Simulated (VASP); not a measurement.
# MoN2 (e600) (P6_3/mmc) in VASP: further runs

MoN2 (e600) is run at these levels: PBE+D3(BJ); tasks: single point, relaxation of cell and atoms.

Everything below comes from runs of VASP 6.6.1. Logs are shortened: lines on timing, memory, paths and dates and some standing lists are left out, and cuts for length are marked.

## Step 1: The cell of the first run

The structure is hexagonal, space group P6_3/mmc (No. 194). The conventional cell has a = 3.017 Å, b = 3.017 Å, c = 7.033 Å, α = 90.00°, β = 90.00°, γ = 120.00°. Mo (site symmetry -6m2) has 8 N at 2.03 to 2.47 Å within 2.7 Å. N (site symmetry 3m) has 4 Mo at 2.03 to 2.47 Å and 4 N at 2.09 to 2.25 Å within 2.7 Å.

## Step 2: Single point, PBE+D3(BJ)

Input file INCAR:

```
ALGO = Normal ; EDIFF = 1E-6
ENCUT = 520 ; GGA = PE
ISIF = 2 ; ISMEAR = 0
IVDW = 12 ; LASPH = True
LCHARG = False ; LREAL = False
LWAVE = False ; NBANDS = 33
NELM = 100 ; PREC = Accurate
SIGMA = 0.1
```

Input file KPOINTS:

```
k-points
0
Gamma
  15 15 6
```

Input file POSCAR:

```
MoN2
1.0
    3.0165219521      0.0000000000      0.0000000000
   -1.5082609760      2.6123846416      0.0000000000
    0.0000000000      0.0000000000      7.0334947209
Mo N
2 4
Direct
    0.3333333333      0.6666666667      0.2500000000
    0.6666666667      0.3333333333      0.7500000000
    0.3333333333      0.6666666667      0.6011256039
    0.6666666667      0.3333333333      0.1011256039
    0.3333333333      0.6666666667      0.8988743961
    0.6666666667      0.3333333333      0.3988743961
```

Potentials or basis: VASP PAW PBE potentials, release 64 (Mo_sv, N).

The run is started by

```bash
cat potpaw_PBE.64/Mo_sv/POTCAR potpaw_PBE.64/N/POTCAR > POTCAR
mpirun -np 1 vasp_std > vasp.out
```

OUTCAR:

```text
EDIFF = 1E-6
   ENCUT = 520
   GGA = PE
   ISIF = 2
   ISMEAR = 0
   IVDW = 12
   LASPH = True
   LREAL = False
   NELM = 100
   PREC = Accurate
 IVDW          = 12

 ion  position               nearest neighbor table
   1  0.333  0.667  0.250-   4 2.03   6 2.03   4 2.03   6 2.03   4 2.03   6 2.03   5 2.47   3 2.47

   2  0.667  0.333  0.750-   3 2.03   5 2.03   3 2.03   5 2.03   3 2.03   5 2.03   4 2.47   6 2.47

   3  0.333  0.667  0.601-   2 2.03   2 2.03   2 2.03   1 2.47
   4  0.667  0.333  0.101-   1 2.03   1 2.03   1 2.03   2 2.47
   5  0.333  0.667  0.899-   2 2.03   2 2.03   2 2.03   1 2.47
   6  0.667  0.333  0.399-   1 2.03   1 2.03   1 2.03   2 2.47

  LATTYP: Found a hexagonal cell.
 ALAT       =     3.0165219521
 C/A-ratio  =     2.3316570649

  Lattice vectors:

 A1 = (   3.0165219521,   0.0000000000,   0.0000000000)
 A2 = (  -1.5082609760,   2.6123846416,   0.0000000000)
 A3 = (   0.0000000000,   0.0000000000,   7.0334947209)

Analysis of symmetry for initial positions (statically):
=====================================================================
 Subroutine PRICEL returns:
 Original cell was already a primitive cell.

 Routine SETGRP: Setting up the symmetry group for a
 hexagonal supercell.

 Subroutine GETGRP returns: Found 24 space group operations
 (whereof 12 operations were pure point group operations)
 out of a pool of 24 trial point group operations.

The static configuration has the point symmetry D_3d.
 The point group associated with its full space group is D_6h.

Analysis of symmetry for dynamics (positions and initial velocities):
=====================================================================
 Subroutine PRICEL returns:
 Original cell was already a primitive cell.

 Routine SETGRP: Setting up the symmetry group for a
 hexagonal supercell.

 Subroutine GETGRP returns: Found 24 space group operations
 (whereof 12 operations were pure point group operations)
 out of a pool of 24 trial point group operations.

The dynamic configuration has the point symmetry D_3d.
 The point group associated with its full space group is D_6h.

 Subroutine INISYM returns: Found 24 space group operations
 (whereof 12 operations are pure point group operations),
 and found     1 'primitive' translations

----------------------------------------------------------------------------------------

                                     Primitive cell

  volume of cell :      55.4262

[... 99 lines left out ...]
   NSW    =      0    number of steps for IOM
   IBRION =     -1    ionic relax: 0-MD 1-quasi-New 2-CG
   NFREE  =      0    steps in history (QN), initial steepest desc. (CG)
   ISIF   =      2    stress and relaxation
   ISYM   =      2    0-nonsym 1-usesym 2-fastsym
   POTIM  = 0.5000    time-step for ionic-motion
   TEBEG  =    0.0;   TEEND  =   0.0 temperature during run
   PSTRESS=    0.0 pullay stress
   NELECT =      48.0000    total number of electrons
   NUPDOWN=      -1.0000    fix difference up-down
   EMIN   =  10.00;   EMAX   =-10.00  energy-range for DOS
   EFERMI =   0.00;   METHOD = LEGACY
   ISMEAR =     0;   SIGMA  =   0.10  broadening in eV -4-tet -1-fermi 0-gaus
   EFERMI_NEDOS =   21; number of points for ismear=-14 and -15
   IALGO  =     38    algorithm
   IMIX   =      4    mixing-type and parameters
     AMIX     =   0.40;   BMIX     =  1.00
     AMIX_MAG =   1.60;   BMIX_MAG =  1.00
  volume/ion in A,a.u.               =       9.24        62.34
  Fermi-wavevector in a.u.,A,eV,Ry     =   1.560452  2.948826 33.130314  2.435009
  Thomas-Fermi vector in A             =   2.663662
   LORBIT       =      0    0 simple, 1 ext, 2 COOP (PROOUT), +10 PAW based schemes
   GGA     = PE    functional components
   LHFCALC =     F    Hartree Fock is set to
   AEXX    =    0.0000 exact exchange contribution
   IVDW    =    12    specifies the selected vdW correction
   LEPSILON=     F    determine dielectric tensor
   LRPA    =     F    only Hartree local field effects (RPA)
 non-spin polarized calculation
 Gauss-broadening in eV      SIGMA  =   0.10
  energy-cutoff  :      520.00
  volume of cell :       55.43
 maximum number of plane-waves:      1521
 NGX is ok and might be reduce to    24
   NGX = 11   NGY = 11   NGZ = 27

 number of electron      47.9999994 magnetization

 Free energy of the ion-electron system (eV)
  ---------------------------------------------------
  ext. energy  EPLUGINS =         0.00000000
  ---------------------------------------------------
  free energy    TOTEN  =       -52.49381268 eV

  energy without entropy =      -52.48766766  energy(sigma->0) =      -52.49074017

 E-fermi :  10.7229     XC(G=0): -13.1695

 val. band max:       10.7156602381   @ k =   0.2000   0.1333   0.0000
 cond. band min:      10.7238950544   @ k =   0.0000   0.0000   0.3333
 fundamental gap:      0.0082348163
 Fermi energy:        10.7228799369

 k-point     1 :       0.0000    0.0000    0.0000
  band No.  band energies     occupation
      1     -51.3505      2.00000
      2     -51.3466      2.00000
      3     -25.5225      2.00000
      4     -25.4159      2.00000
      5     -25.2367      2.00000
      6     -25.2367      2.00000
[... 853 lines left out ...]
     32      15.8884      0.00000
     33      16.6650      0.00000

 [... further k-points ...]

------------------------ aborting loop because EDIFF is reached ----------------------------------------

 Edisp (eV)   -2.08835

 E8    (eV) :    -0.8150

  FORCE on cell =-STRESS in cart. coord.  units (eV):
  Direction    XX          YY          ZZ          XY          YZ          ZX
  --------------------------------------------------------------------------------------
  -------------------------------------------------------------------------------------
  Total       7.27811     7.27811     7.17336     0.00000    -0.00000     0.00000
  in kB     210.38476   210.38476   207.35682     0.00000    -0.00000     0.00000
  external pressure =      209.38 kB  Pullay stress =        0.00 kB

 VOLUME and BASIS-vectors are now :
 -----------------------------------------------------------------------------
  energy-cutoff  :      520.00
  volume of cell :       55.43
      direct lattice vectors                 reciprocal lattice vectors
     3.016521952  0.000000000  0.000000000     0.331507616  0.191396011  0.000000000
    -1.508260976  2.612384642  0.000000000     0.000000000  0.382792022  0.000000000
     0.000000000  0.000000000  7.033494721     0.000000000  0.000000000  0.142176832

 POSITION                                       TOTAL-FORCE (eV/Angst)
 -----------------------------------------------------------------------------------
     -0.00000      1.74159      1.75837        -0.000000     -0.000000      0.000000
      1.50826      0.87079      5.27512         0.000000      0.000000      0.000000
     -0.00000      1.74159      4.22801         0.000000      0.000000     -0.038882
      1.50826      0.87079      0.71127        -0.000000     -0.000000     -0.038882
     -0.00000      1.74159      6.32223        -0.000000     -0.000000      0.038882
      1.50826      0.87079      2.80548        -0.000000     -0.000000      0.038882
 -----------------------------------------------------------------------------------
    total drift:                                0.000000     -0.000000      0.000000

  FREE ENERGIE OF THE ION-ELECTRON SYSTEM (eV)
  ---------------------------------------------------
  free  energy   TOTEN  =       -54.5821628017 eV

  energy  without entropy=      -54.5760177849  energy(sigma->0) =      -54.57909029
```

It took 3.3 min on 1 thread of Intel Xeon Platinum 8259CL at 2.50GHz (Skylake/Cascade Lake), shared host; peak memory 0.29 GiB.

Results:

- Free energy: -54.5822 eV
- Pressure: 20.9 GPa
- Largest force: 0.039 eV/Å
- Band gap on the k mesh: zero (band 24 reaches 11.78 eV, above the bottom of band 25 at 10.17 eV)
- Dispersion energy per atom: -0.348 eV

Forces on the atoms (eV/Å):
```
Mo   0.000  0.000  0.000
Mo   0.000  0.000  0.000
N    0.000  0.000 -0.039
N    0.000  0.000 -0.039
N    0.000  0.000  0.039
N    0.000  0.000  0.039
```

Stress tensor (GPa, compression positive):
```
21.04  0.00  0.00
 0.00 21.04  0.00
 0.00  0.00 20.74
```

Caveat: pairwise dispersion overbinds metals, which lowers pressure and volume.

(Continued in part 2 of 2.)
